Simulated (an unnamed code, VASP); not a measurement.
# One calculation of CeO2, two programs

```
Ce O
1.0
     3.23413    0.00000    0.00000
    -1.61707    2.80084    0.00000
     0.00000    0.00000    5.21733
Ce O
1 2
Direct
  0.00000 0.00000 0.00000
  0.33333 0.66667 0.25200
  0.66667 0.33333 0.74800
```

Alike in both runs: task relaxation of cell and atoms; functional PBEsol; k mesh 12 × 12 × 8; occupations gaussian, width 0.05 eV; no spin polarisation.

```csv
,VASP,unnamed code
version,VASP 6.6.1,unnamed code
potentials or method,"VASP PAW PBE potentials, release 64 (Ce, O)","scalar-relativistic, plane waves, PAW"
plane-wave cutoff (eV),600,420
valence electrons in the cell,24,24
```

The unnamed code gave:

- gap on the k mesh at the Fermi level, each at its own relaxed structure (eV): 2.45
- relaxed volume (Å³/atom): 19.06
- relaxed length of the cell vector where the two differ most in proportion (Å): 5.147

Question: What did VASP give for the same quantities?

Answer: gap on the k mesh at the Fermi level, each at its own relaxed structure (eV): 2.40; relaxed volume (Å³/atom): 18.17; relaxed length of the cell vector where the two differ most in proportion (Å): 4.906.

VASP's potentials were made for PBE, not for PBEsol.

Spin-orbit coupling is off throughout. Noted on VASP's run: the volume moved by over 15 %.

How long it took:

|  | VASP | unnamed code |
| --- | --- | --- |
| wall time | not given | 52 s |
| run on | 1 core | 4 threads |
| processor | Intel Xeon Platinum 8488C (Sapphire Rapids) | Arm Neoverse V1 |
| launch command | `mpirun -np 1 vasp_std > vasp.out` | `dft run input.yaml --threads 4 --pin off --max-ram 8192MiB --backend cpu --events-out ev --progress --plain --runs-dir out` |

Each time is that of a single run on a host shared with other jobs, which can slow it. The unnamed code's time covers its whole relaxation, of 23 steps. The unnamed code was a development build.
